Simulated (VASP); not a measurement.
# BiO5 (P4) in VASP: single point with PBE

Aim: the single point of BiO5 with PBE.

Everything below comes from runs of VASP 6.6.1. Logs are shortened: lines on timing, memory, paths and dates and some standing lists are left out, and cuts for length are marked.

**1. The cell of the first run**

The structure is tetragonal, space group P4 (No. 75). The conventional cell has a = 4.849 Å, b = 4.849 Å, c = 4.229 Å, α = 90.00°, β = 90.00°, γ = 90.00°. Bi (site symmetry 4) has 6 O at 2.11 to 2.48 Å within 2.8 Å. Within 2.8 Å of O (site symmetry 4) lie 2 Bi at 2.11 to 2.12 Å. Within 2.2 Å of O (site symmetry 1) lie 2 O at 1.64 Å.

The cell was generated, and may not be a known phase.

**2. Single point, PBE**

Input file INCAR:

```
SYSTEM = BiO5
  PREC = Accurate
  ENCUT = 1340
  EDIFF = 1E-6
  ISMEAR = 0
  SIGMA = 0.2
  LREAL = .False.
  LASPH = .True.
  NELM = 120
  ALGO = Normal
  ISIF = 2
  LWAVE = .False.
  LCHARG = .False.
  GGA = PE
  NBANDS = 32
  GGA_COMPAT = .False.
```

Input file KPOINTS:

```
regular mesh
0
Gamma
  4 4 4
  0 0 0
```

Input file POSCAR:

```
BiO5
1.0
    4.8488359014      0.0000000000      0.0000000000
    0.0000000000      4.8488359014      0.0000000000
    0.0000000000      0.0000000000      4.2290702201
Bi O
1 5
Direct
    0.0000000000      0.0000000000      0.3372671765
    0.0000000000      0.0000000000      0.8390916880
    0.4340903934      0.7298247285      0.3533241339
    0.5659096066      0.2701752715      0.3533241339
    0.2701752715      0.4340903934      0.3533241339
    0.7298247285      0.5659096066      0.3533241339
```

Potentials or basis: VASP PAW PBE potentials, release 64 (Bi_d, O_h).

Run with:

```console
> cat potpaw_PBE.64/Bi_d/POTCAR potpaw_PBE.64/O_h/POTCAR > POTCAR
> mpirun -np 1 vasp_std > vasp.out
```

OUTCAR:

```text
SYSTEM = BiO5
   PREC = Accurate
   ENCUT = 1340
   EDIFF = 1E-6
   ISMEAR = 0
   LREAL = .False.
   LASPH = .True.
   NELM = 120
   ISIF = 2
   GGA = PE

 ion  position               nearest neighbor table
   1  0.000  0.000  0.337-   2 2.11   2 2.12   3 2.48   4 2.48   5 2.48   6 2.48
   2  0.000  0.000  0.839-   1 2.11   1 2.12
   3  0.434  0.730  0.353-   1 2.48
   4  0.566  0.270  0.353-   1 2.48
   5  0.270  0.434  0.353-   1 2.48
   6  0.730  0.566  0.353-   1 2.48

  LATTYP: Found a simple tetragonal cell.
 ALAT       =     4.8488359014
 C/A-ratio  =     0.8721825828

  Lattice vectors:

 A1 = (   4.8488359014,   0.0000000000,   0.0000000000)
 A2 = (   0.0000000000,   4.8488359014,   0.0000000000)
 A3 = (   0.0000000000,   0.0000000000,   4.2290702201)

Analysis of symmetry for initial positions (statically):
=====================================================================
 Subroutine PRICEL returns:
 Original cell was already a primitive cell.

 Routine SETGRP: Setting up the symmetry group for a
 simple tetragonal supercell.

 Subroutine GETGRP returns: Found  4 space group operations
 (whereof  4 operations were pure point group operations)
 out of a pool of 16 trial point group operations.

The static configuration has the point symmetry     .

Analysis of symmetry for dynamics (positions and initial velocities):
=====================================================================
 Subroutine PRICEL returns:
 Original cell was already a primitive cell.

 Routine SETGRP: Setting up the symmetry group for a
 simple tetragonal supercell.

 Subroutine GETGRP returns: Found  4 space group operations
 (whereof  4 operations were pure point group operations)
 out of a pool of 16 trial point group operations.

The dynamic configuration has the point symmetry     .

 Subroutine INISYM returns: Found  4 space group operations
 (whereof  4 operations are pure point group operations),
 and found     1 'primitive' translations

----------------------------------------------------------------------------------------

                                     Primitive cell

  volume of cell :      99.4306

  direct lattice vectors                    reciprocal lattice vectors
     4.848835901  0.000000000  0.000000000     0.206235068  0.000000000  0.000000000
     0.000000000  4.848835901  0.000000000     0.000000000  0.206235068  0.000000000
     0.000000000  0.000000000  4.229070220     0.000000000  0.000000000  0.236458594

  length of vectors
     4.848835901  4.848835901  4.229070220     0.206235068  0.206235068  0.236458594

  position of ions in fractional coordinates (direct lattice)
     0.000000000  0.000000000  0.337267176
     0.000000000  0.000000000  0.839091688
     0.434090393  0.729824728  0.353324134
     0.565909607  0.270175272  0.353324134
     0.270175272  0.434090393  0.353324134
     0.729824728  0.565909607  0.353324134

  ion indices of the primitive-cell ions
   primitive index   ion index
                 1           1
                 2           2
                 3           3
                 4           4
                 5           5
                 6           6

----------------------------------------------------------------------------------------

 KPOINTS: regular mesh

Automatic generation of k-mesh.
 Grid dimensions read from file:
 generate k-points for:    4    4    4

 Generating k-lattice:

  Cartesian coordinates                     Fractional coordinates (reciprocal lattice)
     0.051558767  0.000000000  0.000000000     0.250000000  0.000000000  0.000000000
     0.000000000  0.051558767  0.000000000     0.000000000  0.250000000  0.000000000
     0.000000000  0.000000000  0.059114649     0.000000000  0.000000000  0.250000000

  Length of vectors
     0.051558767  0.051558767  0.059114649

  Shift w.r.t. Gamma in fractional coordinates (k-lattice)
     0.000000000  0.000000000  0.000000000

 Subroutine IBZKPT returns following result:
 ===========================================

 Found     18 irreducible k-points:

 Following reciprocal coordinates:
            Coordinates               Weight
  0.000000  0.000000  0.000000      1.000000
  0.250000  0.000000  0.000000      4.000000
  0.500000  0.000000  0.000000      2.000000
  0.250000  0.250000  0.000000      4.000000
  0.500000  0.250000  0.000000      4.000000
  0.500000  0.500000  0.000000      1.000000
[... 10 lines left out ...]
  0.500000  0.250000  0.500000      4.000000
  0.500000  0.500000  0.500000      1.000000
   k-points           NKPTS =     18   k-points in BZ     NKDIM =     18   number of bands    NBANDS=     32
   number of dos      NEDOS =    301   number of ions     NIONS =      6
   total plane-waves  NPLWV = 180000
   dimension x,y,z NGX =    60 NGY =   60 NGZ =   50
   dimension x,y,z NGXF=   120 NGYF=  120 NGZF=  100
   ions per type =               1   5
   NGX,Y,Z   is equivalent  to a cutoff of  20.57, 20.57, 19.66 a.u.
   NGXF,Y,Z  is equivalent  to a cutoff of  41.14, 41.14, 39.31 a.u.
 SYSTEM =  BiO5
   PREC   = accura    normal or accurate (medium, high low for compatibility)
   ISTART =      0    job   : 0-new  1-cont  2-samecut
   ICHARG =      2    charge: 1-file 2-atom 10-const
   ISPIN  =      1    spin polarized calculation?
   LNONCOLLINEAR =      F non collinear calculations
   LSORBIT =      F    spin-orbit coupling
   LASPH  =      T    aspherical Exc in radial PAW
   ENCUT  = 1340.0 eV  98.49 Ry    9.92 a.u.  14.47 14.47 12.62*2*pi/ulx,y,z
   NELM   =    120;   NELMIN=  2; NELMDL= -5     # of ELM steps
   EDIFF  = 0.1E-05   stopping-criterion for ELM
   LREAL  =      F    real-space projection
   EDIFFG = 0.1E-04   stopping-criterion for IOM
   NSW    =      0    number of steps for IOM
   IBRION =     -1    ionic relax: 0-MD 1-quasi-New 2-CG
   NFREE  =      0    steps in history (QN), initial steepest desc. (CG)
   ISIF   =      2    stress and relaxation
   ISYM   =      2    0-nonsym 1-usesym 2-fastsym
   POTIM  = 0.5000    time-step for ionic-motion
   TEBEG  =    0.0;   TEEND  =   0.0 temperature during run
   PSTRESS=    0.0 pullay stress
   NELECT =      45.0000    total number of electrons
   NUPDOWN=      -1.0000    fix difference up-down
   EMIN   =  10.00;   EMAX   =-10.00  energy-range for DOS
   EFERMI =   0.00;   METHOD = LEGACY
   ISMEAR =     0;   SIGMA  =   0.20  broadening in eV -4-tet -1-fermi 0-gaus
   EFERMI_NEDOS =   21; number of points for ismear=-14 and -15
   IALGO  =     38    algorithm
   IMIX   =      4    mixing-type and parameters
     AMIX     =   0.40;   BMIX     =  1.00
     AMIX_MAG =   1.60;   BMIX_MAG =  1.00
  volume/ion in A,a.u.               =      16.57       111.83
  Fermi-wavevector in a.u.,A,eV,Ry     =   1.256914  2.375224 21.494945  1.579834
  Thomas-Fermi vector in A             =   2.390599
   LORBIT       =      0    0 simple, 1 ext, 2 COOP (PROOUT), +10 PAW based schemes
   GGA     = PE    functional components
   LHFCALC =     F    Hartree Fock is set to
   AEXX    =    0.0000 exact exchange contribution
   IVDW    =     0    specifies the selected vdW correction
   LEPSILON=     F    determine dielectric tensor
   LRPA    =     F    only Hartree local field effects (RPA)
 non-spin polarized calculation
 Gauss-broadening in eV      SIGMA  =   0.20
  energy-cutoff  :     1340.00
  volume of cell :       99.43
 maximum number of plane-waves:     11137
 NGX is ok and might be reduce to    60

 number of electron      45.0000002 magnetization

 Free energy of the ion-electron system (eV)
  ---------------------------------------------------
  ext. energy  EPLUGINS =         0.00000000
  ---------------------------------------------------
  free energy    TOTEN  =       -25.90641582 eV

  energy without entropy =      -25.78339612  energy(sigma->0) =      -25.84490597

 E-fermi :   1.5945     XC(G=0):  -8.6556

 val. band max:        1.5914912592   @ k =   0.5000   0.5000   0.2500
 cond. band min:       1.6084573056   @ k =   0.5000   0.5000   0.0000
 fundamental gap:      0.0169660464
 Fermi energy:         1.5944660210

 k-point     1 :       0.0000    0.0000    0.0000
  band No.  band energies     occupation
      1     -21.5282      2.00000
      2     -21.3002      2.00000
      3     -21.2488      2.00000
      4     -21.0207      2.00000
      5     -21.0207      2.00000
      6     -20.9445      2.00000
[... 24 lines left out ...]
     31      11.4959      0.00000
     32      14.7695      0.00000

 k-point     2 :       0.2500    0.0000    0.0000
  band No.  band energies     occupation
      1     -21.4770      2.00000
      2     -21.3115      2.00000
      3     -21.2478      2.00000
      4     -21.0230      2.00000
      5     -21.0206      2.00000
      6     -20.9520      2.00000
[... 24 lines left out ...]
     31      11.2692      0.00000
     32      13.4881      0.00000

 k-point     3 :       0.5000    0.0000    0.0000
  band No.  band energies     occupation
      1     -21.4212      2.00000
      2     -21.3231      2.00000
      3     -21.2459      2.00000
      4     -21.0266      2.00000
      5     -21.0206      2.00000
      6     -20.9611      2.00000
[... 24 lines left out ...]
     31      10.4262      0.00000
     32      13.3565      0.00000

 k-point     4 :       0.2500    0.2500    0.0000
  band No.  band energies     occupation
      1     -21.4704      2.00000
      2     -21.3784      2.00000
      3     -21.2466      2.00000
      4     -21.0217      2.00000
      5     -21.0211      2.00000
      6     -20.8381      2.00000
[... 444 lines left out ...]
     31      11.5195      0.00000
     32      13.3939      0.00000

 k-point    17 :       0.5000    0.2500    0.5000
  band No.  band energies     occupation
      1     -21.4709      2.00000
      2     -21.2438      2.00000
      3     -21.1581      2.00000
      4     -21.0342      2.00000
      5     -21.0332      2.00000
      6     -20.7349      2.00000
[... 24 lines left out ...]
     31      11.5345      0.00000
     32      12.7556      0.00000

 k-point    18 :       0.5000    0.5000    0.5000
  band No.  band energies     occupation
      1     -21.5600      2.00000
      2     -21.2402      2.00000
      3     -21.1516      2.00000
      4     -21.0338      2.00000
      5     -21.0338      2.00000
      6     -20.5654      2.00000
[... 24 lines left out ...]
     31      11.3388      0.00000
     32      11.8601      0.00000

------------------------ aborting loop because EDIFF is reached ----------------------------------------

  FORCE on cell =-STRESS in cart. coord.  units (eV):
  Direction    XX          YY          ZZ          XY          YZ          ZX
  --------------------------------------------------------------------------------------
  -------------------------------------------------------------------------------------
  Total       -0.3547056     -0.3547056     -0.0395814      0.0000002      0.0000000      0.0000000
  in kB       -5.7155590     -5.7155590     -0.6377958      0.0000029      0.0000000      0.0000000
  external PRESSURE =      -4.0229713 kB  Pullay stress =       0.0000000 kB

 VOLUME and BASIS-vectors are now :
 -----------------------------------------------------------------------------
  energy-cutoff  :     1340.00
  volume of cell :       99.43
      direct lattice vectors                 reciprocal lattice vectors
     4.848835901  0.000000000  0.000000000     0.206235068  0.000000000  0.000000000
     0.000000000  4.848835901  0.000000000     0.000000000  0.206235068  0.000000000
     0.000000000  0.000000000  4.229070220     0.000000000  0.000000000  0.236458594

 POSITION                                       TOTAL-FORCE (eV/Angst)
 -----------------------------------------------------------------------------------
      0.00000      0.00000      1.42633         0.000000      0.000000      0.039041
      0.00000      0.00000      3.54858         0.000000     -0.000000     -0.007332
      2.10483      3.53880      1.49423        -0.004990     -0.039486     -0.007927
      2.74400      1.31004      1.49423         0.004990      0.039486     -0.007927
      1.31004      2.10483      1.49423         0.039486     -0.004990     -0.007927
      3.53880      2.74400      1.49423        -0.039486      0.004990     -0.007927
 -----------------------------------------------------------------------------------
    total drift:                               -0.000000      0.000000      0.002942

  FREE ENERGIE OF THE ION-ELECTRON SYSTEM (eV)
  ---------------------------------------------------
  free  energy   TOTEN  =       -25.9064158229 eV

  energy  without entropy=      -25.7833961187  energy(sigma->0) =      -25.84490597
```

It took 2.6 min on 1 thread of Intel Xeon 6975P-C (Granite Rapids), shared host; peak memory 0.5 GiB.

What came out:

- Free energy: -25.9064 eV
- Pressure: -0.4 GPa
- Largest force: 0.041 eV/Å
- Band gap on the k mesh: zero (an odd number of electrons rules out a gap without spin polarisation)

Forces in eV/Å, atoms in the order of the input:
```
Bi   0.000  0.000  0.039
O    0.000  0.000 -0.007
O   -0.005 -0.039 -0.008
O    0.005  0.039 -0.008
O    0.039 -0.005 -0.008
O   -0.039  0.005 -0.008
```

Caveat: the k points lie up to 0.37 Å⁻¹ apart, too coarse for converged energies and pressures of a metal; spin-orbit coupling is left out, which moves the levels of the heavy elements; an odd number of electrons without spin polarisation forces a metal; a magnetic or distorted state may lie lower.
